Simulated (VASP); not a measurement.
# GaW8C8 in VASP: relaxation of the atoms with LDA

Aim: the relaxation of the atoms of GaW8C8 with LDA.

Program: VASP 6.6.1. These are calculated values, not measurements. Logs are shortened: lines on timing, memory, paths and dates and some standing lists are left out, and cuts for length are marked.

## 1. The cell of the first run

The cell holds a slab with vacuum, 17 atoms: a = 5.705 Å, b = 5.705 Å, c = 16.200 Å, α = 90.00°, β = 90.00°, γ = 120.00°.

## 2. Relaxation of the atoms, LDA

INCAR reads:

```
  PREC = Accurate
  ENCUT = 520
  EDIFF = 1E-6
  ISMEAR = 0
  SIGMA = 0.1
  LREAL = Auto
  LASPH = True
  NELM = 60
  ALGO = Normal
  ISIF = 2
  LWAVE = False
  LCHARG = False
  IBRION = 2
  NSW = 80
  EDIFFG = -0.03
  KPAR = 2
```

KPOINTS reads:

```
Automatic mesh
0
Gamma
  3 3 1
```

POSCAR reads:

```
GaW8C8
1.0
    5.7050200000      0.0000000000      0.0000000000
   -2.8525100000      4.9406920000      0.0000000000
    0.0000000000      0.0000000000     16.2002550000
W C Ga
8 8 1
Selective dynamics
Direct
    0.0000000000      0.0000000000      0.0617274000  F F F
    0.0000000000      0.0000000000      0.2345747000  T T T
    0.0000000000      0.5000000000      0.0617274000  F F F
    0.0000000000      0.5000000000      0.2345747000  T T T
    0.5000000000      0.0000000000      0.0617274000  F F F
    0.5000000000      0.0000000000      0.2345747000  T T T
    0.5000000000      0.5000000000      0.0617274000  F F F
    0.5000000000      0.5000000000      0.2345747000  T T T
    0.3333333000      0.1666667000      0.1481511000  T T T
    0.3333333000      0.1666667000      0.3209983000  T T T
    0.3333333000      0.6666667000      0.1481511000  T T T
    0.3333333000      0.6666667000      0.3209983000  T T T
    0.8333333000      0.1666667000      0.1481511000  T T T
    0.8333333000      0.1666667000      0.3209983000  T T T
    0.8333333000      0.6666667000      0.1481511000  T T T
    0.8333333000      0.6666667000      0.3209983000  T T T
    0.8480483000      0.1941964000      0.4463050000  T T T
```

Potentials or basis: VASP PAW LDA potentials, release 64 (W_sv, C, Ga_d).

Started as:

```
$ cat potpaw_LDA.64/W_sv/POTCAR potpaw_LDA.64/C/POTCAR potpaw_LDA.64/Ga_d/POTCAR > POTCAR
$ mpirun -np 2 vasp_std > vasp.out
```

OUTCAR:

```text
PREC = Accurate
   ENCUT = 520
   EDIFF = 1E-6
   ISMEAR = 0
   LREAL = Auto
   LASPH = True
   NELM = 60
   ISIF = 2
   IBRION = 2
   NSW = 80
   EDIFFG = -0.03

 ion  position               nearest neighbor table
   1  0.000  0.000  0.062-  15 2.16   9 2.16  13 2.16   2 2.80   7 2.85   3 2.85   3 2.85   7 2.85
                             5 2.85   5 2.85
   2  0.000  0.000  0.235-  16 2.16  15 2.16  10 2.16   9 2.16  14 2.16  13 2.16   1 2.80   4 2.85
                             8 2.85   4 2.85   8 2.85   6 2.85   6 2.85
   3  0.000  0.500  0.062-  13 2.16  11 2.16  15 2.16   4 2.80   5 2.85   1 2.85   1 2.85   5 2.85
                             7 2.85   7 2.85
   4  0.000  0.500  0.235-  14 2.16  13 2.16  12 2.16  11 2.16  16 2.16  15 2.16   3 2.80   2 2.85
                             6 2.85   2 2.85   6 2.85   8 2.85   8 2.85
   5  0.500  0.000  0.062-  11 2.16  13 2.16   9 2.16   6 2.80   7 2.85   3 2.85   7 2.85   3 2.85
                             1 2.85   1 2.85
   6  0.500  0.000  0.235-  12 2.16  11 2.16  14 2.16  13 2.16  10 2.16   9 2.16   5 2.80   4 2.85
                             8 2.85   8 2.85   4 2.85   2 2.85   2 2.85
   7  0.500  0.500  0.062-   9 2.16  15 2.16  11 2.16   8 2.80   1 2.85   5 2.85   5 2.85   1 2.85
                             3 2.85   3 2.85
   8  0.500  0.500  0.235-  10 2.16   9 2.16  16 2.16  15 2.16  12 2.16  11 2.16   7 2.80   6 2.85
                             2 2.85   6 2.85   2 2.85   4 2.85   4 2.85
   9  0.333  0.167  0.148-   8 2.16   2 2.16   6 2.16   7 2.16   1 2.16   5 2.16
  10  0.333  0.167  0.321-   8 2.16   2 2.16   6 2.16
  11  0.333  0.667  0.148-   6 2.16   4 2.16   8 2.16   5 2.16   3 2.16   7 2.16
  12  0.333  0.667  0.321-   6 2.16   4 2.16   8 2.16
  13  0.833  0.167  0.148-   4 2.16   6 2.16   2 2.16   3 2.16   5 2.16   1 2.16
  14  0.833  0.167  0.321-  17 2.03   4 2.16   6 2.16   2 2.16
  15  0.833  0.667  0.148-   2 2.16   8 2.16   4 2.16   1 2.16   7 2.16   3 2.16
  16  0.833  0.667  0.321-   2 2.16   8 2.16   4 2.16
  17  0.848  0.194  0.446-  14 2.03

  LATTYP: Found a hexagonal cell.
 ALAT       =     5.7050200000
 C/A-ratio  =     2.8396491160

  Lattice vectors:

 A1 = (   5.7050200000,   0.0000000000,   0.0000000000)
 A2 = (  -2.8525100000,   4.9406920000,   0.0000000000)
 A3 = (   0.0000000000,   0.0000000000,  16.2002550000)

Analysis of symmetry for initial positions (statically):
=====================================================================
 Subroutine PRICEL returns:
 Original cell was already a primitive cell.

 Routine SETGRP: Setting up the symmetry group for a
 hexagonal supercell.

 Subroutine GETGRP returns: Found  1 space group operations
 (whereof  1 operations were pure point group operations)
 out of a pool of 24 trial point group operations.

The static configuration has the point symmetry C_1 .

Analysis of symmetry for dynamics (positions and initial velocities):
=====================================================================
 Subroutine PRICEL returns:
 Original cell was already a primitive cell.

 Routine SETGRP: Setting up the symmetry group for a
 hexagonal supercell.

 Subroutine GETGRP returns: Found  1 space group operations
 (whereof  1 operations were pure point group operations)
 out of a pool of 24 trial point group operations.

The dynamic configuration has the point symmetry C_1 .

Analysis of constrained symmetry for selective dynamics:
=====================================================================
 Subroutine PRICEL returns:
 Original cell was already a primitive cell.

 Routine SETGRP: Setting up the symmetry group for a
 hexagonal supercell.

 Subroutine GETGRP returns: Found  1 space group operations
 (whereof  1 operations were pure point group operations)
 out of a pool of 24 trial point group operations.

The constrained configuration has the point symmetry C_1 .

 Subroutine INISYM returns: Found  1 space group operations
 (whereof  1 operations are pure point group operations),
 and found     1 'primitive' translations

----------------------------------------------------------------------------------------

                                     Primitive cell

  volume of cell :     456.6325

  direct lattice vectors                    reciprocal lattice vectors
     5.705020000  0.000000000  0.000000000     0.175284223  0.101200399  0.000000000
    -2.852510000  4.940692000  0.000000000     0.000000000  0.202400797  0.000000000
     0.000000000  0.000000000 16.200255000     0.000000000  0.000000000  0.061727423

  length of vectors
     5.705020000  5.705019784 16.200255000     0.202400790  0.202400797  0.061727423

  position of ions in fractional coordinates (direct lattice)
     0.000000000  0.000000000  0.061727400
     0.000000000  0.000000000  0.234574700
     1.000000000  0.500000000  0.061727400
     1.000000000  0.500000000  0.234574700
     0.500000000  0.000000000  0.061727400
     0.500000000  0.000000000  0.234574700
[... 9 lines left out ...]
     0.833333300  0.666666700  0.320998300
     0.848048300  0.194196400  0.446305000

  ion indices of the primitive-cell ions
   primitive index   ion index
                 1           1
                 2           2
                 3           3
                 4           4
                 5           5
                 6           6
[... 9 lines left out ...]
                16          16
                17          17

----------------------------------------------------------------------------------------

 KPOINTS: Automatic mesh

Automatic generation of k-mesh.
 Grid dimensions read from file:
 generate k-points for:    3    3    1

 Generating k-lattice:

  Cartesian coordinates                     Fractional coordinates (reciprocal lattice)
     0.058428074  0.033733466  0.000000000     0.333333333  0.000000000  0.000000000
     0.000000000  0.067466932  0.000000000     0.000000000  0.333333333  0.000000000
     0.000000000  0.000000000  0.061727423     0.000000000  0.000000000  1.000000000

  Length of vectors
     0.067466930  0.067466932  0.061727423

  Shift w.r.t. Gamma in fractional coordinates (k-lattice)
     0.000000000  0.000000000  0.000000000

 Subroutine IBZKPT returns following result:
 ===========================================

 Found      5 irreducible k-points:

 Following reciprocal coordinates:
            Coordinates               Weight
  0.000000  0.000000  0.000000      1.000000
  0.333333  0.000000  0.000000      2.000000
  0.000000  0.333333  0.000000      2.000000
 -0.333333  0.333333  0.000000      2.000000
  0.333333  0.333333  0.000000      2.000000
   k-points           NKPTS =      5   k-points in BZ     NKDIM =      5   number of bands    NBANDS=     94
   number of dos      NEDOS =    301   number of ions     NIONS =     17
   total plane-waves  NPLWV = 211680
   dimension x,y,z NGX =    42 NGY =   42 NGZ =  120
   dimension x,y,z NGXF=    84 NGYF=   84 NGZF=  240
   ions per type =               8   8   1
   NGX,Y,Z   is equivalent  to a cutoff of  12.24, 12.24, 12.31 a.u.
   NGXF,Y,Z  is equivalent  to a cutoff of  24.48, 24.48, 24.63 a.u.
 SYSTEM =  unknown system
   PREC   = accura    normal or accurate (medium, high low for compatibility)
   ISTART =      0    job   : 0-new  1-cont  2-samecut
   ICHARG =      2    charge: 1-file 2-atom 10-const
   ISPIN  =      1    spin polarized calculation?
   LNONCOLLINEAR =      F non collinear calculations
   LSORBIT =      F    spin-orbit coupling
   LASPH  =      T    aspherical Exc in radial PAW
   ENCUT  =  520.0 eV  38.22 Ry    6.18 a.u.  10.61 10.61 30.12*2*pi/ulx,y,z
   NELM   =     60;   NELMIN=  2; NELMDL= -5     # of ELM steps
   EDIFF  = 0.1E-05   stopping-criterion for ELM
   LREAL  =      T    real-space projection
   EDIFFG = -.3E-01   stopping-criterion for IOM
   NSW    =     80    number of steps for IOM
   IBRION =      2    ionic relax: 0-MD 1-quasi-New 2-CG
   NFREE  =      1    steps in history (QN), initial steepest desc. (CG)
   ISIF   =      2    stress and relaxation
   ISYM   =      2    0-nonsym 1-usesym 2-fastsym
   POTIM  = 0.5000    time-step for ionic-motion
   TEBEG  =    0.0;   TEEND  =   0.0 temperature during run
   PSTRESS=    0.0 pullay stress
   NELECT =     157.0000    total number of electrons
   NUPDOWN=      -1.0000    fix difference up-down
   EMIN   =  10.00;   EMAX   =-10.00  energy-range for DOS
   EFERMI =   0.00;   METHOD = LEGACY
   ISMEAR =     0;   SIGMA  =   0.10  broadening in eV -4-tet -1-fermi 0-gaus
   EFERMI_NEDOS =   21; number of points for ismear=-14 and -15
   IALGO  =     38    algorithm
   IMIX   =      4    mixing-type and parameters
     AMIX     =   0.40;   BMIX     =  1.00
     AMIX_MAG =   1.60;   BMIX_MAG =  1.00
  volume/ion in A,a.u.               =      26.86       181.27
  Fermi-wavevector in a.u.,A,eV,Ry     =   1.146883  2.167295 17.896295  1.315341
  Thomas-Fermi vector in A             =   2.283565
   LORBIT       =      0    0 simple, 1 ext, 2 COOP (PROOUT), +10 PAW based schemes
   GGA     = CA    functional components
   LHFCALC =     F    Hartree Fock is set to
   AEXX    =    0.0000 exact exchange contribution
   IVDW    =     0    specifies the selected vdW correction
   LEPSILON=     F    determine dielectric tensor
   LRPA    =     F    only Hartree local field effects (RPA)
 conjugate gradient relaxation of ions
 non-spin polarized calculation
 Gauss-broadening in eV      SIGMA  =   0.10
  energy-cutoff  :      520.00
  volume of cell :      456.63
 maximum number of plane-waves:     12349
 NGX is ok and might be reduce to    42

--------------------------------------- Ionic step        1  -------------------------------------------

 number of electron     157.0000013 magnetization

 Free energy of the ion-electron system (eV)
  ---------------------------------------------------
  ext. energy  EPLUGINS =         0.00000000
  ---------------------------------------------------
  free energy    TOTEN  =      -179.18267042 eV

  energy without entropy =     -179.12679062  energy(sigma->0) =     -179.15473052

------------------------ aborting loop because EDIFF is reached ----------------------------------------

  FORCE on cell =-STRESS in cart. coord.  units (eV):
  Direction    XX          YY          ZZ          XY          YZ          ZX
  --------------------------------------------------------------------------------------
  -------------------------------------------------------------------------------------
  Total       -0.4813685     -0.4841754    -25.5338513      0.0006134      0.0065548     -0.0022158
  in kB       -1.6889681     -1.6988165    -89.5901172      0.0021523      0.0229987     -0.0077745
  external PRESSURE =     -30.9926339 kB  Pullay stress =       0.0000000 kB
[... 134 lines left out ...]
  FREE ENERGIE OF THE ION-ELECTRON SYSTEM (eV)
  ---------------------------------------------------
  free  energy   TOTEN  =      -181.8230742869 eV

  energy  without entropy=     -181.7849325070  energy(sigma->0) =     -181.80400340

[... ionic steps 4 to 64 ...]

--------------------------------------- Ionic step       65  -------------------------------------------

 number of electron     157.0000018 magnetization

------------------------ aborting loop because EDIFF is reached ----------------------------------------
[... 97 lines left out ...]
--------------------------------------- Ionic step       67  -------------------------------------------

 number of electron     157.0000019 magnetization

 Free energy of the ion-electron system (eV)
  ---------------------------------------------------
  ext. energy  EPLUGINS =         0.00000000
  ---------------------------------------------------
  free energy    TOTEN  =      -183.07264952 eV

  energy without entropy =     -183.01142629  energy(sigma->0) =     -183.04203791

 E-fermi :   0.9376     XC(G=0):  -6.7871

 val. band max:        0.8923334929   @ k =   0.3333   0.0000   0.0000
 cond. band min:       0.9748052334   @ k =   0.3333   0.0000   0.0000
 fundamental gap:      0.0824717405
 Fermi energy:         0.9376160023

 k-point     1 :       0.0000    0.0000    0.0000
  band No.  band energies     occupation
      1     -72.4281      2.00000
      2     -72.4108      2.00000
      3     -72.3628      2.00000
      4     -72.3543      2.00000
      5     -72.3429      2.00000
      6     -72.3330      2.00000
[... 454 lines left out ...]
     89       3.5043      0.00000
     90       3.6643      0.00000
 [bands above 90 left out]

------------------------ aborting loop because EDIFF is reached ----------------------------------------

  FORCE on cell =-STRESS in cart. coord.  units (eV):
  Direction    XX          YY          ZZ          XY          YZ          ZX
  --------------------------------------------------------------------------------------
  -------------------------------------------------------------------------------------
  Total        8.4329437      7.0470474     -0.3977355      0.0100915      0.2277312     -0.0210643
  in kB       29.5885022     24.7258352     -1.3955267      0.0354078      0.7990360     -0.0739078
  external PRESSURE =      17.6396036 kB  Pullay stress =       0.0000000 kB
[... 32 lines left out ...]
  FREE ENERGIE OF THE ION-ELECTRON SYSTEM (eV)
  ---------------------------------------------------
  free  energy   TOTEN  =      -183.0726495241 eV

  energy  without entropy=     -183.0114262949  energy(sigma->0) =     -183.04203791

 reached required accuracy - stopping structural energy minimisation
```

Wall time 2.3 h (2 MPI ranks of Intel Xeon Platinum 8259CL at 2.50GHz (Skylake/Cascade Lake), shared host); peak memory 0.48 GiB.

What came out:

* Free energy: -183.0726 eV
* Energy gained by relaxing: 228.8 meV/atom
* Ionic steps: 67
* Band gap on the k mesh: zero (an odd number of electrons rules out a gap without spin polarisation)

The path:
```tsv
step	energy change (eV)	largest force on free atoms (eV/Å)	pressure (GPa)
1	0.0000	5.4364	-3.10
3	-2.6404	1.1685	-0.74
5	-2.8458	1.5880	1.01
7	-2.9470	0.7551	2.14
9	-2.9727	0.3156	2.70
11	-2.9788	0.1690	2.73
13	-2.9846	0.2117	2.61
15	-2.9891	0.2525	2.59
17	-3.0001	0.2653	2.56
19	-3.0039	0.4736	2.53
21	-3.0114	0.5059	2.50
23	-3.0454	0.7463	2.40
25	-3.0606	2.4533	2.01
27	-3.0960	1.6978	2.13
29	-3.1350	1.9049	2.02
31	-3.1099	2.3183	1.95
33	-3.2152	2.1500	1.84
35	-3.3882	1.2546	1.76
37	-3.4593	1.3938	1.65
39	-3.5228	2.4058	1.54
41	-3.6757	0.9143	1.48
43	-3.7271	0.4817	1.56
45	-3.7880	0.5388	1.48
47	-3.8133	0.3487	1.56
49	-3.8431	0.3351	1.82
51	-3.8618	0.2681	1.95
53	-3.8709	0.2000	1.98
55	-3.8744	0.1626	2.04
57	-3.8800	0.1507	1.98
59	-3.8839	0.1637	1.90
61	-3.8875	0.0822	1.78
63	-3.8888	0.0625	1.76
65	-3.8896	0.0419	1.76
67	-3.8900	0.0279	1.76
```

Final structure:
```
W C Ga
1.0
     5.70502    0.00000    0.00000
    -2.85251    4.94069    0.00000
     0.00000    0.00000   16.20025
W C Ga
8 8 1
Cartesian
  0.0000 0.0000 1.0000
  2.8449 4.9347 3.8780
  -1.4263 2.4703 1.0000
  4.2790 2.4615 3.7200
  2.8525 0.0000 1.0000
  0.0085 4.9346 3.8795
  1.4263 2.4703 1.0000
  1.4270 2.4635 3.8888
  1.4269 0.8274 2.3157
  1.4259 0.7778 4.9860
  0.0129 3.2993 2.3168
  -0.0508 3.2530 5.0518
  4.2788 0.8119 2.3096
  4.2801 0.8584 5.0601
  2.8402 3.2996 2.3164
  2.9036 3.2541 5.0517
  4.2761 2.4353 6.3492
```

Levels at points of the mesh, in eV from the Fermi level:
| k point | band 77 | band 78 | band 79 | band 80 | band 81 | band 82 |
| --- | --- | --- | --- | --- | --- | --- |
| (0.00, 0.00, 0.00) | 0.32 | 0.36 | 0.63 | 0.77 | 0.78 | 1.28 |

Caveat: the k points lie up to 0.42 Å⁻¹ apart, too coarse for converged energies and pressures of a metal; there is no dipole correction, which matters where the two faces differ; spin-orbit coupling is left out, which moves the levels of the heavy elements; an odd number of electrons without spin polarisation forces a metal; a magnetic or distorted state may lie lower.

The gap in the log of VASP goes by the Fermi energy; the results here count the filled bands.